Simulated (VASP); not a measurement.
# Ti23O48 (a cell with a defect) in VASP: single point with PBEsol

Aim: the single point of Ti23O48 (a cell with a defect) with PBEsol.

Everything below comes from runs of VASP 6.6.1. Logs are shortened: lines on timing, memory, paths and dates and some standing lists are left out, and cuts for length are marked.

## Step 1: The cell of the first run

The cell holds a defect, 71 atoms: a = 9.183 Å, b = 9.183 Å, c = 8.817 Å, α = 90.00°, β = 90.00°, γ = 90.00°.

## Step 2: Single point, PBEsol

The input, INCAR:

```
SYSTEM = Ti23O48
  PREC = Accurate
  ENCUT = 520
  EDIFF = 1E-6
  ISMEAR = -1
  SIGMA = 0.05
  LREAL = Auto
  LASPH = .True.
  NELM = 120
  ALGO = Normal
  ISIF = 2
  LWAVE = .False.
  LCHARG = .False.
  GGA = PS
  NELECT = 568.0
  ISYM = 0
  NBANDS = 323
  GGA_COMPAT = .False.
```

The input, KPOINTS:

```
Automatic mesh
0
Gamma
  1 1 1
  0.25 0.25 0.25
```

The input, POSCAR:

```
Ti23O48
1.0
    9.1828280000      0.0000000000      0.0000000000
    0.0000000000      9.1828280000      0.0000000000
    0.0000000000      0.0000000000      8.8166120000
Ti O
23 48
Direct
    0.0002560000      0.0001420000      0.9991490000
    0.0000130000      0.0006170000      0.3323050000
    0.9997460000      0.0008610000      0.6655590000
    0.9994710000      0.5003400000      0.9993250000
    0.9994820000      0.5003920000      0.3330810000
    0.9992180000      0.4989420000      0.6668150000
    0.4992170000      0.0002450000      0.9991300000
    0.4995830000      0.0004700000      0.3328980000
    0.4992880000      0.9989840000      0.6666570000
    0.4999310000      0.4999190000      0.0117740000
    0.5000620000      0.5011820000      0.6545170000
    0.2553580000      0.2564560000      0.1720510000
    0.2561800000      0.2563450000      0.4954310000
    0.2464210000      0.2466650000      0.8334590000
    0.2557510000      0.7451340000      0.1666460000
    0.2543160000      0.7446730000      0.4997000000
    0.2542660000      0.7443830000      0.8330840000
    0.7450300000      0.2558800000      0.1665170000
    0.7436390000      0.2553360000      0.4997250000
    0.7438680000      0.2547980000      0.8332140000
    0.7437410000      0.7448580000      0.1705880000
    0.7445490000      0.7447550000      0.4938900000
    0.7538430000      0.7540290000      0.8325500000
    0.1524000000      0.1529090000      0.9981380000
    0.1514050000      0.1519490000      0.3331340000
    0.1524980000      0.1530540000      0.6679730000
    0.1458260000      0.6553570000      0.9977910000
    0.1504780000      0.6525720000      0.3329740000
    0.1457580000      0.6555160000      0.6685380000
    0.6548950000      0.1463700000      0.9977860000
    0.6520060000      0.1510490000      0.3329470000
    0.6550070000      0.1463130000      0.6684530000
    0.6529030000      0.6534110000      0.9991900000
    0.6574950000      0.6581170000      0.3329350000
    0.6529410000      0.6535230000      0.6670090000
    0.3470030000      0.3475460000      0.9992480000
    0.3424500000      0.3429730000      0.3332400000
    0.3470150000      0.3476510000      0.6671010000
    0.3448290000      0.8544840000      0.9977350000
    0.3477590000      0.8498060000      0.3332600000
    0.3449300000      0.8544620000      0.6684940000
    0.8540150000      0.3453370000      0.9976990000
    0.8492160000      0.3483170000      0.3332860000
    0.8539140000      0.3454280000      0.6684950000
    0.8474320000      0.8479830000      0.9983500000
    0.8485810000      0.8491140000      0.3332180000
    0.8476140000      0.8481980000      0.6682260000
    0.0981770000      0.4042390000      0.1666130000
    0.0982580000      0.4042740000      0.4996560000
    0.1001220000      0.4053940000      0.8331880000
    0.0970240000      0.9034640000      0.1656580000
    0.0970450000      0.9034730000      0.5006470000
    0.0974700000      0.9031100000      0.8331750000
    0.6069710000      0.3936940000      0.1467620000
    0.6066720000      0.3936970000      0.5195350000
    0.5998650000      0.4004380000      0.8332040000
    0.5960470000      0.9021690000      0.1666040000
    0.5961700000      0.9021510000      0.4997190000
    0.5949310000      0.9001800000      0.8332180000
    0.4036450000      0.0987960000      0.1665730000
    0.4037490000      0.0987990000      0.4997280000
    0.4049050000      0.1006920000      0.8330930000
    0.3932110000      0.6073050000      0.1467060000
    0.3929070000      0.6073580000      0.5195930000
    0.3999690000      0.6005160000      0.8331040000
    0.9030040000      0.0975290000      0.1656600000
    0.9029900000      0.0975810000      0.5005750000
    0.9025740000      0.0979020000      0.8331770000
    0.9015100000      0.5966260000      0.1666200000
    0.9016410000      0.5967170000      0.4998240000
    0.8996500000      0.5954930000      0.8331360000
```

Potentials or basis: VASP PAW PBE potentials, release 64 (Ti_sv, O).

Started as:

```console
> cat potpaw_PBE.64/Ti_sv/POTCAR potpaw_PBE.64/O/POTCAR > POTCAR
> mpirun -np 1 vasp_std > vasp.out
```

OUTCAR:

```text
SYSTEM = Ti23O48
   PREC = Accurate
   ENCUT = 520
   EDIFF = 1E-6
   ISMEAR = -1
   LREAL = Auto
   LASPH = .True.
   NELM = 120
   ISIF = 2
   GGA = PS
   NELECT = 568.0
   ISYM = 0

 ion  position               nearest neighbor table
   1  0.000  0.000  0.999-  53 1.93  51 1.93  68 1.94  66 1.94  24 1.98  45 1.98
   2  0.000  0.001  0.332-  66 1.93  51 1.94  67 1.95  52 1.95  25 1.97  46 1.97
   3  1.000  0.001  0.666-  67 1.92  52 1.93  68 1.94  53 1.95  47 1.98  26 1.98
   4  0.999  0.500  0.999-  71 1.94  50 1.94  69 1.94  48 1.94  42 1.95  27 1.96
   5  0.999  0.500  0.333-  69 1.94  70 1.94  48 1.94  49 1.94  43 1.96  28 1.97
   6  0.999  0.499  0.667-  50 1.94  49 1.94  44 1.94  71 1.94  70 1.94  29 1.97
   7  0.499  0.000  0.999-  62 1.93  59 1.94  60 1.94  57 1.94  39 1.95  30 1.96
   8  0.500  0.000  0.333-  60 1.93  57 1.94  61 1.94  58 1.94  40 1.96  31 1.97
   9  0.499  0.999  0.667-  58 1.94  59 1.94  41 1.94  61 1.94  62 1.94  32 1.97
  10  0.500  0.500  0.012-  54 1.83  63 1.83  36 1.99  33 1.99  56 2.04  65 2.04
  11  0.500  0.501  0.655-  64 1.83  55 1.83  35 1.98  38 1.99  65 2.04  56 2.04
  12  0.255  0.256  0.172-  37 1.81  36 1.93  25 1.96  48 1.98  60 1.99  24 2.04  13 2.85
  13  0.256  0.256  0.495-  37 1.82  38 1.92  25 1.97  61 1.98  49 1.99  26 2.03  12 2.85
  14  0.246  0.247  0.833-  24 1.90  26 1.90  36 1.96  38 1.97  62 1.98  50 1.98
  15  0.256  0.745  0.167-  63 1.80  40 1.95  28 1.95  39 1.97  27 1.98  51 2.06
  16  0.254  0.745  0.500-  64 1.80  28 1.95  40 1.95  29 1.97  41 1.98  52 2.05
  17  0.254  0.744  0.833-  65 1.88  29 1.94  27 1.94  41 1.95  39 1.95  53 2.05
[... 40 lines left out ...]
  58  0.596  0.902  0.500-   9 1.94   8 1.94  22 1.99
  59  0.595  0.900  0.833-   9 1.94   7 1.94  23 1.98
  60  0.404  0.099  0.167-   8 1.93   7 1.94  12 1.99
  61  0.404  0.099  0.500-   8 1.94   9 1.94  13 1.98
  62  0.405  0.101  0.833-   7 1.93   9 1.94  14 1.98
  63  0.393  0.607  0.147-  15 1.80  10 1.83
  64  0.393  0.607  0.520-  16 1.80  11 1.83
  65  0.400  0.601  0.833-  17 1.88  11 2.04  10 2.04
  66  0.903  0.098  0.166-   2 1.93   1 1.94  18 2.05
  67  0.903  0.098  0.501-   3 1.92   2 1.95  19 2.06
  68  0.903  0.098  0.833-   1 1.94   3 1.94  20 2.05
  69  0.902  0.597  0.167-   5 1.94   4 1.94  21 1.99
  70  0.902  0.597  0.500-   5 1.94   6 1.94  22 1.98
  71  0.900  0.595  0.833-   4 1.94   6 1.94  23 1.98

IMPORTANT INFORMATION: All symmetrisations will be switched off!
NOSYMM: (Re-)initialisation of all symmetry stuff for point group C_1.

----------------------------------------------------------------------------------------

                                     Primitive cell

  volume of cell :     743.4549

  direct lattice vectors                    reciprocal lattice vectors
     9.182828000  0.000000000  0.000000000     0.108898914  0.000000000  0.000000000
     0.000000000  9.182828000  0.000000000     0.000000000  0.108898914  0.000000000
     0.000000000  0.000000000  8.816612000     0.000000000  0.000000000  0.113422253

  length of vectors
     9.182828000  9.182828000  8.816612000     0.108898914  0.108898914  0.113422253

  position of ions in fractional coordinates (direct lattice)
     0.000256000  0.000142000  0.999149000
     0.000013000  0.000617000  0.332305000
     0.999746000  0.000861000  0.665559000
     0.999471000  0.500340000  0.999325000
     0.999482000  0.500392000  0.333081000
     0.999218000  0.498942000  0.666815000
[... 63 lines left out ...]
     0.901641000  0.596717000  0.499824000
     0.899650000  0.595493000  0.833136000

  ion indices of the primitive-cell ions
   primitive index   ion index
                 1           1
                 2           2
                 3           3
                 4           4
                 5           5
                 6           6
[... 63 lines left out ...]
                70          70
                71          71

----------------------------------------------------------------------------------------

 KPOINTS: Automatic mesh

Automatic generation of k-mesh.
 Grid dimensions read from file:
 generate k-points for:    1    1    1

 Generating k-lattice:

  Cartesian coordinates                     Fractional coordinates (reciprocal lattice)
     0.108898914  0.000000000  0.000000000     1.000000000  0.000000000  0.000000000
     0.000000000  0.108898914  0.000000000     0.000000000  1.000000000  0.000000000
     0.000000000  0.000000000  0.113422253     0.000000000  0.000000000  1.000000000

  Length of vectors
     0.108898914  0.108898914  0.113422253

  Shift w.r.t. Gamma in fractional coordinates (k-lattice)
     0.250000000  0.250000000  0.250000000

 Subroutine IBZKPT returns following result:
 ===========================================

 Found      4 irreducible k-points:

 Following reciprocal coordinates:
            Coordinates               Weight
  0.250000  0.250000  0.250000      2.000000
 -0.250000  0.250000  0.250000      2.000000
 -0.250000 -0.250000  0.250000      2.000000
  0.250000 -0.250000  0.250000      2.000000
   k-points           NKPTS =      4   k-points in BZ     NKDIM =      4   number of bands    NBANDS=    323
   number of dos      NEDOS =    301   number of ions     NIONS =     71
   total plane-waves  NPLWV = 343000
   dimension x,y,z NGX =    70 NGY =   70 NGZ =   70
   dimension x,y,z NGXF=   140 NGYF=  140 NGZF=  140
   ions per type =              23  48
   NGX,Y,Z   is equivalent  to a cutoff of  12.67, 12.67, 13.20 a.u.
   NGXF,Y,Z  is equivalent  to a cutoff of  25.35, 25.35, 26.40 a.u.
 SYSTEM =  Ti23O48
   PREC   = accura    normal or accurate (medium, high low for compatibility)
   ISTART =      0    job   : 0-new  1-cont  2-samecut
   ICHARG =      2    charge: 1-file 2-atom 10-const
   ISPIN  =      1    spin polarized calculation?
   LNONCOLLINEAR =      F non collinear calculations
   LSORBIT =      F    spin-orbit coupling
   LASPH  =      T    aspherical Exc in radial PAW
   ENCUT  =  520.0 eV  38.22 Ry    6.18 a.u.  17.07 17.07 16.39*2*pi/ulx,y,z
   NELM   =    120;   NELMIN=  2; NELMDL= -5     # of ELM steps
   EDIFF  = 0.1E-05   stopping-criterion for ELM
   LREAL  =      T    real-space projection
   EDIFFG = 0.1E-04   stopping-criterion for IOM
   NSW    =      0    number of steps for IOM
   IBRION =     -1    ionic relax: 0-MD 1-quasi-New 2-CG
   NFREE  =      0    steps in history (QN), initial steepest desc. (CG)
   ISIF   =      2    stress and relaxation
   ISYM   =      0    0-nonsym 1-usesym 2-fastsym
   POTIM  = 0.5000    time-step for ionic-motion
   TEBEG  =    0.0;   TEEND  =   0.0 temperature during run
   PSTRESS=    0.0 pullay stress
   NELECT =     568.0000    total number of electrons
   NUPDOWN=      -1.0000    fix difference up-down
   EMIN   =  10.00;   EMAX   =-10.00  energy-range for DOS
   EFERMI =   0.00;   METHOD = LEGACY
   ISMEAR =    -1;   SIGMA  =   0.05  broadening in eV -4-tet -1-fermi 0-gaus
   EFERMI_NEDOS =   21; number of points for ismear=-14 and -15
   IALGO  =     38    algorithm
   IMIX   =      4    mixing-type and parameters
     AMIX     =   0.40;   BMIX     =  1.00
     AMIX_MAG =   1.60;   BMIX_MAG =  1.00
  volume/ion in A,a.u.               =      10.47        70.66
  Fermi-wavevector in a.u.,A,eV,Ry     =   1.496601  2.828166 30.474532  2.239815
  Thomas-Fermi vector in A             =   2.608597
   LORBIT       =      0    0 simple, 1 ext, 2 COOP (PROOUT), +10 PAW based schemes
   GGA     = PS    functional components
   LHFCALC =     F    Hartree Fock is set to
   AEXX    =    0.0000 exact exchange contribution
   IVDW    =     0    specifies the selected vdW correction
   LEPSILON=     F    determine dielectric tensor
   LRPA    =     F    only Hartree local field effects (RPA)
 non-spin polarized calculation
  energy-cutoff  :      520.00
  volume of cell :      743.45
 maximum number of plane-waves:     20027
 NGX is ok and might be reduce to    70

 number of electron     567.9999964 magnetization

 Free energy of the ion-electron system (eV)
  ---------------------------------------------------
  ext. energy  EPLUGINS =         0.00000000
  ---------------------------------------------------
  free energy    TOTEN  =      -633.46660671 eV

  energy without entropy =     -633.46660670  energy(sigma->0) =     -633.46660670

 E-fermi :   5.4105     XC(G=0): -11.6612

 val. band max:        4.3922355415   @ k =  -0.2500  -0.2500   0.2500
 cond. band min:       6.4289272845   @ k =   0.2500   0.2500   0.2500
 fundamental gap:      2.0366917430
 Fermi energy:         5.4105120180

 k-point     1 :       0.2500    0.2500    0.2500
  band No.  band energies     occupation
      1     -52.2584      2.00000
      2     -52.2583      2.00000
      3     -52.2045      2.00000
      4     -52.2044      2.00000
      5     -52.1814      2.00000
      6     -52.1812      2.00000
[... 1185 lines left out ...]
    295       6.9534      0.00000
    296       6.9656      0.00000
 [bands above 296 left out]

------------------------ aborting loop because EDIFF is reached ----------------------------------------

  FORCE on cell =-STRESS in cart. coord.  units (eV):
  Direction    XX          YY          ZZ          XY          YZ          ZX
  --------------------------------------------------------------------------------------
  -------------------------------------------------------------------------------------
  Total       52.1309584     52.1136141     48.1082263     -2.2049538      0.0466727      0.0100799
  in kB      112.3444605    112.3070829    103.6752996     -4.7517704      0.1005817      0.0217227
  external PRESSURE =     109.4422810 kB  Pullay stress =       0.0000000 kB

 VOLUME and BASIS-vectors are now :
 -----------------------------------------------------------------------------
  energy-cutoff  :      520.00
  volume of cell :      743.45
      direct lattice vectors                 reciprocal lattice vectors
     9.182828000  0.000000000  0.000000000     0.108898914  0.000000000  0.000000000
     0.000000000  9.182828000  0.000000000     0.000000000  0.108898914  0.000000000
     0.000000000  0.000000000  8.816612000     0.000000000  0.000000000  0.113422253

 POSITION                                       TOTAL-FORCE (eV/Angst)
 -----------------------------------------------------------------------------------
      0.00235      0.00130      8.80911        -0.006050      0.003282      0.008526
      0.00012      0.00567      2.92980        -0.000045     -0.003867     -0.006659
      9.18050      0.00791      5.86798         0.005925     -0.010589     -0.025481
      9.17797      4.59454      8.81066        -0.002032     -0.004482     -0.003251
      9.17807      4.59501      2.93665         0.004710     -0.001026     -0.012173
      9.17565      4.58170      5.87905         0.002140      0.012499      0.010627
[... 63 lines left out ...]
      8.27961      5.47955      4.40675        -0.025301      0.002585     -0.008841
      8.26133      5.46831      7.34544         0.005714      0.025897      0.000697
 -----------------------------------------------------------------------------------
    total drift:                                0.007285      0.004312      0.033575

  FREE ENERGIE OF THE ION-ELECTRON SYSTEM (eV)
  ---------------------------------------------------
  free  energy   TOTEN  =      -633.4666067062 eV

  energy  without entropy=     -633.4666067005  energy(sigma->0) =     -633.46660670
```

Run time: 46 min. Hardware: 1 thread of Intel Xeon 8259CL, shared host; peak memory 1.1 GiB.

Results:

- Free energy: -633.4666 eV
- Largest force: 0.114 eV/Å

Forces on the atoms (eV/Å):
```
Ti  -0.006  0.003  0.009
Ti   0.000 -0.004 -0.007
Ti   0.006 -0.011 -0.025
Ti  -0.002 -0.004 -0.003
Ti   0.005 -0.001 -0.012
Ti   0.002  0.012  0.011
Ti   0.001 -0.002  0.002
Ti   0.003 -0.002 -0.012
Ti   0.001  0.015  0.012
Ti   0.002  0.014 -0.080
Ti   0.002 -0.011  0.061
Ti  -0.023 -0.029 -0.073
Ti  -0.037 -0.033  0.061
Ti   0.007  0.011  0.009
Ti  -0.063  0.056 -0.025
Ti  -0.050  0.059  0.016
Ti  -0.026  0.037  0.004
Ti   0.055 -0.064 -0.017
Ti   0.060 -0.048  0.023
Ti   0.032 -0.021 -0.005
Ti   0.024  0.020 -0.054
Ti   0.031  0.040  0.103
Ti  -0.014 -0.011  0.004
O   -0.010 -0.011  0.023
O   -0.011 -0.011  0.006
O   -0.015 -0.014 -0.012
O   -0.010 -0.003  0.007
O   -0.022 -0.020  0.004
O   -0.017 -0.015  0.003
O   -0.008 -0.015  0.009
O   -0.019 -0.020  0.003
O   -0.016 -0.019  0.007
O   -0.030 -0.029 -0.042
O   -0.072 -0.071 -0.001
O   -0.022 -0.023  0.031
O    0.021  0.021 -0.030
O    0.073  0.075  0.005
O    0.029  0.028  0.042
O    0.013  0.016  0.000
O    0.018  0.020  0.002
O    0.003  0.010  0.000
O    0.013  0.013  0.000
O    0.023  0.018 -0.001
O    0.012  0.004  0.000
O    0.013  0.010  0.010
O    0.009  0.011 -0.006
O    0.007  0.006 -0.025
O    0.026 -0.006  0.006
O    0.028 -0.011 -0.006
O    0.001 -0.030 -0.001
O    0.035 -0.037  0.023
O    0.033 -0.032 -0.022
O    0.025 -0.029 -0.004
O   -0.035  0.031  0.066
O   -0.041  0.044 -0.061
O   -0.024  0.024  0.000
O    0.008 -0.025 -0.001
O    0.011 -0.029 -0.013
O    0.031  0.000  0.000
O   -0.010  0.029  0.004
O   -0.003  0.024 -0.002
O   -0.029 -0.003 -0.005
O    0.040 -0.042  0.061
O    0.037 -0.031 -0.072
O    0.024 -0.029  0.002
O   -0.039  0.037  0.020
O   -0.036  0.036 -0.022
O   -0.029  0.030  0.000
O   -0.026  0.012 -0.002
O   -0.025  0.003 -0.009
O    0.006  0.026  0.001
```

Caveat: the cell carries a net charge on a neutralising background, which shifts energy and pressure; the cell is charged against a uniform background, so pressure and absolute levels hang on convention; the PAW data sets were made with another functional, which shifts forces and pressure a little.
